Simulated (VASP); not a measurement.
Wanted: the native input for a VASP 6.6.1 run.

- Task: single point
- Functional: PBEsol
- Potentials or basis: VASP PAW PBE potentials, release 64 (Ag)
- Cutoff: 500 eV
- k mesh: 17 × 17 × 17
- Occupations: fermi-dirac, width 0.1 eV
- Spin: no spin polarisation
- Dipole correction: no
- Further INCAR settings: ALGO = Normal; EDIFF = 1e-06; NBANDS = 12

The structure of Ag lies in POSCAR:

```
Ag
1.0
    0.0000000000      2.0267901189      2.0267901189
    2.0267901189      0.0000000000      2.0267901189
    2.0267901189      2.0267901189      0.0000000000
Ag
1
Direct
    0.0000000000      0.0000000000      0.0000000000
```

These files were run (other wordings do the same):

INCAR

```
SYSTEM = Ag
PREC = Accurate ; ENCUT = 500
EDIFF = 1E-6 ; ISMEAR = -1
SIGMA = 0.1 ; LREAL = .FALSE.
LASPH = .TRUE. ; NELM = 120
ALGO = Normal ; ISIF = 2
LWAVE = .FALSE. ; LCHARG = .FALSE.
GGA = PS ; NBANDS = 12
GGA_COMPAT = .FALSE.
```

KPOINTS

```
Automatic mesh
0
G
  17 17 17
  0 0 0
```

Potentials or basis: VASP PAW PBE potentials, release 64 (Ag).

The run is started by

```bash
$ cat potpaw_PBE.64/Ag/POTCAR > POTCAR
$ mpirun -np 1 vasp_std > vasp.out
```

Results of the run:

| Quantity | Value |
| --- | --- |
| Pressure | -0.2 GPa |
| Band gap on the k mesh | zero (an odd number of electrons rules out a gap without spin polarisation) |

Caveat: the PAW data sets were made with another functional, which shifts forces and pressure a little.

Run time: 18 s on 1 thread of Intel Xeon 8259CL, with other jobs on the host, peak memory 0.16 GiB.
